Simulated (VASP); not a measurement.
# VSnB2O6 (R-3) in VASP: single point with PBE+U

Aim: the single point of VSnB2O6 with PBE+U.

Everything below comes from runs of VASP 6.6.1. Logs are shortened: lines on timing, memory, paths and dates and some standing lists are left out, and cuts for length are marked.

## (1) The cell of the first run

The structure is trigonal, space group R-3 (No. 148). The conventional cell has a = 4.776 Å, b = 4.776 Å, c = 15.365 Å, α = 90.00°, β = 90.00°, γ = 120.00°. Within 2.9 Å of V (site symmetry -3) lie 6 O at 2.22 Å. Sn (site symmetry -3) has 6 O at 2.05 Å within 2.7 Å. Within 1.8 Å of B (site symmetry 3) lie 3 O at 1.38 Å. Within 1.8 Å of O (site symmetry 1) lie 1 B at 1.38 Å.

## (2) Single point, PBE+U

File POSCAR:

```
VSnB2O6
1.0
    4.7759633400      0.0000000000      0.0000000000
   -2.3879816700      4.1361078000      0.0000000000
    0.0000000000     -2.7574015400      5.1215982500
V Sn B O
1 1 2 6
Direct
    0.0000000000      0.0000000000      0.0000000000
    0.5000000000      0.0000000000      0.5000000000
    0.2444000000      0.4888000000      0.7332000000
    0.7556000000      0.5112000000      0.2668000000
    0.5253000000      0.4751000000      0.7359000000
    0.2608000000      0.7861000000      0.7359000000
    0.9498000000      0.2106000000      0.7359000000
    0.4747000000      0.5249000000      0.2641000000
    0.7392000000      0.2139000000      0.2641000000
    0.0502000000      0.7894000000      0.2641000000
```

File INCAR.step1:

```
  PREC = Accurate
  ENCUT = 520
  EDIFF = 1E-7
  ISMEAR = -1
  SIGMA = 0.1
  LREAL = F
  LASPH = T
  NELM = 150
  ALGO = Normal
  ISIF = 2
  LWAVE = F
  LCHARG = T
  LMAXMIX = 4
  LDAU = T
  LDAUTYPE = 2
  LDAUL = 2 -1 -1 -1
  LDAUU = 2.33 0 0 0
  LDAUJ = 0 0 0 0
  LDAUPRINT = 1
  GGA = PE
  NBANDS = 46
```

File KPOINTS.step1:

```
Automatic mesh
0
Gamma
  5 5 5
```

File INCAR.step2:

```
  PREC = Accurate
  ENCUT = 520
  EDIFF = 1E-7
  ISMEAR = -5
  SIGMA = 0.1
  LREAL = F
  LASPH = T
  NELM = 150
  ALGO = Normal
  ISIF = 2
  LWAVE = F
  LCHARG = F
  LMAXMIX = 4
  LDAU = T
  LDAUTYPE = 2
  LDAUL = 2 -1 -1 -1
  LDAUU = 2.33 0 0 0
  LDAUJ = 0 0 0 0
  LDAUPRINT = 1
  GGA = PE
  LORBIT = 10
  NEDOS = 1001
  ICHARG = 11
```

File KPOINTS.step2:

```
Automatic mesh
0
Gamma
  8 8 8
```

Potentials or basis: VASP PAW PBE potentials, release 64 (V_sv, Sn_d, B, O).

Started as:

```sh
$ cat potpaw_PBE.64/V_sv/POTCAR potpaw_PBE.64/Sn_d/POTCAR potpaw_PBE.64/B/POTCAR potpaw_PBE.64/O/POTCAR > POTCAR
$ cp INCAR.step1 INCAR
$ cp KPOINTS.step1 KPOINTS
$ mpirun -np 1 vasp_std > vasp.out
$ cp INCAR.step2 INCAR
$ cp KPOINTS.step2 KPOINTS
$ mpirun -np 1 vasp_std > vasp.out
```

OUTCAR:

```text
PREC = Accurate
   ENCUT = 520
   EDIFF = 1E-7
   ISMEAR = -5
   LREAL = F
   LASPH = T
   NELM = 150
   ISIF = 2
   GGA = PE
   LORBIT = 10
   ICHARG = 11

 ion  position               nearest neighbor table
   1  0.000  0.000  0.000-   7 2.22  10 2.22   9 2.22   6 2.22   8 2.22   5 2.22
   2  0.500  0.000  0.500-   6 2.05   9 2.05   7 2.05  10 2.05   5 2.05   8 2.05
   3  0.244  0.489  0.733-   5 1.38   7 1.38   6 1.38
   4  0.756  0.511  0.267-   8 1.38  10 1.38   9 1.38
   5  0.525  0.475  0.736-   3 1.38   2 2.05   1 2.22
   6  0.261  0.786  0.736-   3 1.38   2 2.05   1 2.22
   7  0.950  0.211  0.736-   3 1.38   2 2.05   1 2.22
   8  0.475  0.525  0.264-   4 1.38   2 2.05   1 2.22
   9  0.739  0.214  0.264-   4 1.38   2 2.05   1 2.22
  10  0.050  0.789  0.264-   4 1.38   2 2.05   1 2.22

  LATTYP: Found a trigonal (rhomboedric) cell.
 ALAT       =     5.8167028364
 COS(alpha) =     0.6629157866

  Lattice vectors:

 A1 = (   0.0000000000,  -2.7574015400,   5.1215982500)
 A2 = (   2.3879816700,   1.3787062600,   5.1215982500)
 A3 = (  -2.3879816700,   1.3787062600,   5.1215982500)

Analysis of symmetry for initial positions (statically):
=====================================================================
 Subroutine PRICEL returns:
 Original cell was already a primitive cell.

 Routine SETGRP: Setting up the symmetry group for a
 trigonal (rhombohedral) supercell.

 Subroutine GETGRP returns: Found  6 space group operations
 (whereof  6 operations were pure point group operations)
 out of a pool of 12 trial point group operations.

The static configuration has the point symmetry S_6 .

Analysis of symmetry for dynamics (positions and initial velocities):
=====================================================================
 Subroutine PRICEL returns:
 Original cell was already a primitive cell.

 Routine SETGRP: Setting up the symmetry group for a
 trigonal (rhombohedral) supercell.

 Subroutine GETGRP returns: Found  6 space group operations
 (whereof  6 operations were pure point group operations)
 out of a pool of 12 trial point group operations.

The dynamic configuration has the point symmetry S_6 .

 Subroutine INISYM returns: Found  6 space group operations
 (whereof  6 operations are pure point group operations),
 and found     1 'primitive' translations

----------------------------------------------------------------------------------------

                                     Primitive cell

  volume of cell :     101.1715

  direct lattice vectors                    reciprocal lattice vectors
     4.775963340  0.000000000  0.000000000     0.209381842  0.120886598  0.065083764
    -2.387981670  4.136107800  0.000000000     0.000000000  0.241773196  0.130167528
     0.000000000 -2.757401540  5.121598250     0.000000000  0.000000000  0.195251551

  length of vectors
     4.775963340  4.775965263  5.816702836     0.250380154  0.274586714  0.195251551

  position of ions in fractional coordinates (direct lattice)
     0.000000000  0.000000000  0.000000000
     0.500000000  0.000000000  0.500000000
     0.244400000  0.488800000  0.733200000
     0.755600000  0.511200000  0.266800000
     0.525300000  0.475100000  0.735900000
     0.260800000  0.786100000  0.735900000
     0.949800000  0.210600000  0.735900000
     0.474700000  0.524900000  0.264100000
     0.739200000  0.213900000  0.264100000
     0.050200000  0.789400000  0.264100000

  ion indices of the primitive-cell ions
   primitive index   ion index
                 1           1
                 2           2
                 3           3
                 4           4
                 5           5
                 6           6
                 7           7
                 8           8
                 9           9
                10          10

----------------------------------------------------------------------------------------

 KPOINTS: Automatic mesh

Automatic generation of k-mesh.
 Grid dimensions read from file:
 generate k-points for:    8    8    8

 Generating k-lattice:

  Cartesian coordinates                     Fractional coordinates (reciprocal lattice)
     0.026172730  0.015110825  0.008135470     0.125000000 -0.000000000  0.000000000
     0.000000000  0.030221649  0.016270941     0.000000000  0.125000000  0.000000000
[... 54 lines left out ...]
   ISPIN  =      1    spin polarized calculation?
   LNONCOLLINEAR =      F non collinear calculations
   LSORBIT =      F    spin-orbit coupling
   LASPH  =      T    aspherical Exc in radial PAW
   ENCUT  =  520.0 eV  38.22 Ry    6.18 a.u.   8.88  8.88 10.82*2*pi/ulx,y,z
   NELM   =    150;   NELMIN=  2; NELMDL=  0     # of ELM steps
   EDIFF  = 0.1E-06   stopping-criterion for ELM
   LREAL  =      F    real-space projection
   EDIFFG = 0.1E-05   stopping-criterion for IOM
   NSW    =      0    number of steps for IOM
   IBRION =     -1    ionic relax: 0-MD 1-quasi-New 2-CG
   NFREE  =      0    steps in history (QN), initial steepest desc. (CG)
   ISIF   =      2    stress and relaxation
   ISYM   =      2    0-nonsym 1-usesym 2-fastsym
   POTIM  = 0.5000    time-step for ionic-motion
   TEBEG  =    0.0;   TEEND  =   0.0 temperature during run
   PSTRESS=    0.0 pullay stress
   NELECT =      69.0000    total number of electrons
   NUPDOWN=      -1.0000    fix difference up-down
   EMIN   =  10.00;   EMAX   =-10.00  energy-range for DOS
   EFERMI =   0.00;   METHOD = LEGACY
   ISMEAR =    -5;   SIGMA  =   0.10  broadening in eV -4-tet -1-fermi 0-gaus
   EFERMI_NEDOS =   21; number of points for ismear=-14 and -15
   IALGO  =     38    algorithm
   IMIX   =      4    mixing-type and parameters
     AMIX     =   0.40;   BMIX     =  1.00
     AMIX_MAG =   1.60;   BMIX_MAG =  1.00
  volume/ion in A,a.u.               =      10.12        68.27
  Fermi-wavevector in a.u.,A,eV,Ry     =   1.441026  2.723144 28.253250  2.076555
  Thomas-Fermi vector in A             =   2.559704
   LORBIT       =     10    0 simple, 1 ext, 2 COOP (PROOUT), +10 PAW based schemes
 LDA+U is selected, type is set to LDAUTYPE =  2
   angular momentum for each species LDAUL =     2   -1   -1   -1
   U (eV)           for each species LDAUU =   2.3  0.0  0.0  0.0
   J (eV)           for each species LDAUJ =   0.0  0.0  0.0  0.0
   GGA     = PE    functional components
   LHFCALC =     F    Hartree Fock is set to
   AEXX    =    0.0000 exact exchange contribution
   IVDW    =     0    specifies the selected vdW correction
   LEPSILON=     F    determine dielectric tensor
   LRPA    =     F    only Hartree local field effects (RPA)
 non-spin polarized calculation
 Fermi weights with tetrahedron method with Bloechl corrections
  energy-cutoff  :      520.00
  volume of cell :      101.17
 maximum number of plane-waves:      2762

atom =   1  type =  1  l = 2

 onsite density matrix

spin component  1

  0.3695 -0.2708  0.0000 -0.0584  0.0000
 -0.2708  0.3635 -0.0000 -0.0000 -0.0584
  0.0000 -0.0000  0.0319  0.0000  0.0000
 -0.0584 -0.0000  0.0000  0.3635  0.2708
  0.0000 -0.0584  0.0000  0.2708  0.3695

spin component  2

  0.3695 -0.2708  0.0000 -0.0584  0.0000
 -0.2708  0.3635 -0.0000 -0.0000 -0.0584
  0.0000 -0.0000  0.0319  0.0000  0.0000
 -0.0584 -0.0000  0.0000  0.3635  0.2708
  0.0000 -0.0584  0.0000  0.2708  0.3695

 occupancies and eigenvectors

  o =  0.0319  v = -0.0000  0.0000  1.0000  0.0000 -0.0000  0.0000  0.0000  0.0000  0.0000  0.0000      0.0000  0.0000  0.0000  0.0000  0.0000  0.0000  0.0000  0.0000  0.0000  0.0000
  o =  0.0319  v =  0.0000  0.0000  0.0000  0.0000  0.0000 -0.0000  0.0000  1.0000  0.0000 -0.0000      0.0000  0.0000  0.0000  0.0000  0.0000  0.0000  0.0000  0.0000  0.0000  0.0000
  o =  0.0895  v =  0.3295  0.4579  0.0000 -0.5438  0.6213  0.0000  0.0000  0.0000  0.0000  0.0000      0.0000  0.0000  0.0000  0.0000  0.0000  0.0000  0.0000  0.0000  0.0000  0.0000
  o =  0.0895  v =  0.0000  0.0000  0.0000  0.0000  0.0000  0.3295  0.4579  0.0000 -0.5438  0.6213      0.0000  0.0000  0.0000  0.0000  0.0000  0.0000  0.0000  0.0000  0.0000  0.0000
  o =  0.0895  v =  0.0000  0.0000  0.0000  0.0000  0.0000  0.6213  0.5438 -0.0000  0.4579 -0.3295      0.0000  0.0000  0.0000  0.0000  0.0000  0.0000  0.0000  0.0000  0.0000  0.0000
  o =  0.0895  v =  0.6213  0.5438 -0.0000  0.4579 -0.3295  0.0000  0.0000  0.0000  0.0000  0.0000      0.0000  0.0000  0.0000  0.0000  0.0000  0.0000  0.0000  0.0000  0.0000  0.0000
  o =  0.6435  v =  0.0000  0.0000  0.0000  0.0000  0.0000  0.4736 -0.3475 -0.0000 -0.6114 -0.5302      0.0000  0.0000  0.0000  0.0000  0.0000  0.0000  0.0000  0.0000  0.0000  0.0000
  o =  0.6435  v =  0.4736 -0.3475 -0.0000 -0.6114 -0.5302  0.0000  0.0000  0.0000  0.0000  0.0000      0.0000  0.0000  0.0000  0.0000  0.0000  0.0000  0.0000  0.0000  0.0000  0.0000
  o =  0.6435  v =  0.0000  0.0000  0.0000  0.0000  0.0000 -0.5302  0.6114 -0.0000 -0.3475 -0.4736      0.0000  0.0000  0.0000  0.0000  0.0000  0.0000  0.0000  0.0000  0.0000  0.0000
  o =  0.6435  v = -0.5302  0.6114 -0.0000 -0.3475 -0.4736  0.0000  0.0000  0.0000  0.0000  0.0000      0.0000  0.0000  0.0000  0.0000  0.0000  0.0000  0.0000  0.0000  0.0000  0.0000

 number of electron      68.9999996 magnetization

 Free energy of the ion-electron system (eV)
  ---------------------------------------------------
  ext. energy  EPLUGINS =         0.00000000
  ---------------------------------------------------
  free energy    TOTEN  =       -72.59165734 eV

  energy without entropy =      -72.59165734  energy(sigma->0) =      -72.59165734

 E-fermi :   7.5903     XC(G=0): -11.0682

 val. band max:        7.5862588982   @ k =   0.5000  -0.0000   0.1250
 cond. band min:       7.5880175394   @ k =   0.0000   0.2500  -0.0000
 fundamental gap:      0.0017586412
 Fermi energy:         7.5903461580

 k-point     1 :       0.0000    0.0000    0.0000
  band No.  band energies     occupation
      1     -57.1629      2.00000
      2     -31.5004      2.00000
      3     -30.8045      2.00000
      4     -30.8044      2.00000
      5     -16.4568      2.00000
      6     -16.4568      2.00000
[... 1045 lines left out ...]
     40      11.2724      0.00000
     41      11.6439      0.00000

 [... further k-points ...]

------------------------ aborting loop because EDIFF is reached ----------------------------------------

  FORCE on cell =-STRESS in cart. coord.  units (eV):
  Direction    XX          YY          ZZ          XY          YZ          ZX
  --------------------------------------------------------------------------------------
  -------------------------------------------------------------------------------------
  Total        3.8955912      3.8955954      1.2146127     -0.0000576      0.0000009      0.0000000
  in kB       61.6915408     61.6916071     19.2349052     -0.0009118      0.0000137      0.0000000
  external PRESSURE =      47.5393510 kB  Pullay stress =       0.0000000 kB

 VOLUME and BASIS-vectors are now :
 -----------------------------------------------------------------------------
  energy-cutoff  :      520.00
  volume of cell :      101.17
      direct lattice vectors                 reciprocal lattice vectors
     4.775963340  0.000000000  0.000000000     0.209381842  0.120886598  0.065083764
    -2.387981670  4.136107800  0.000000000     0.000000000  0.241773196  0.130167528
     0.000000000 -2.757401540  5.121598250     0.000000000  0.000000000  0.195251551

 POSITION                                       TOTAL-FORCE (eV/Angst)
 -----------------------------------------------------------------------------------
      0.00000      0.00000      0.00000        -0.000000     -0.000000      0.000000
      2.38798     -1.37870      2.56080        -0.000000     -0.000000      0.000000
      0.00000      0.00000      3.75516        -0.000000      0.000000      0.266131
      2.38798      1.37870      1.36644        -0.000000     -0.000000     -0.266131
      1.37428     -0.06411      3.76898         0.282686      0.754222      0.649160
     -0.63162      1.22222      3.76898        -0.794517     -0.132297      0.649160
      4.03330     -1.15811      3.76898         0.511832     -0.621923      0.649160
      1.01370      1.44281      1.35261        -0.282686     -0.754222     -0.649160
      3.01960      0.15648      1.35261         0.794517      0.132297     -0.649160
     -1.64532      2.53681      1.35261        -0.511832      0.621923     -0.649160
 -----------------------------------------------------------------------------------
    total drift:                               -0.000000      0.000000      0.000000

  FREE ENERGIE OF THE ION-ELECTRON SYSTEM (eV)
  ---------------------------------------------------
  free  energy   TOTEN  =       -72.5916573443 eV

  energy  without entropy=      -72.5916573443  energy(sigma->0) =      -72.59165734

 total charge

# of ion       s       p       d       tot
------------------------------------------
    1        2.134   6.095   2.965  11.193
    2        0.907   1.081  10.383  12.371
    3        0.739   1.441   0.000   2.180
    4        0.739   1.441   0.000   2.180
    5        1.555   3.610   0.000   5.165
    6        1.555   3.610   0.000   5.165
    7        1.555   3.610   0.000   5.165
    8        1.555   3.610   0.000   5.165
    9        1.555   3.610   0.000   5.165
   10        1.555   3.610   0.000   5.165
--------------------------------------------------
tot         13.846  31.719  13.348  58.913
```

Wall time 2.7 min (1 thread of Intel Xeon 6975P-C (Granite Rapids), shared host); peak memory 0.48 GiB.

Results:

```yaml
Valence_electrons_inside_the_program's_atomic_spheres: V 11.19; Sn 12.37; B 2.18; O 5.17
```

Eigenvalues of the final occupation matrices:
| site | spin | trace | eigenvalues |
| --- | --- | --- | --- |
| site 1 d | 1 | 1.50 | 0.03 0.09 0.09 0.64 0.64 |
| site 1 d | 2 | 1.50 | 0.03 0.09 0.09 0.64 0.64 |

Caveat: spin-orbit coupling is left out, which moves the levels of the heavy elements; an odd number of electrons without spin polarisation forces a metal; a magnetic or distorted state may lie lower; the run has no spin polarisation; U without spin polarisation on a metal has little footing.
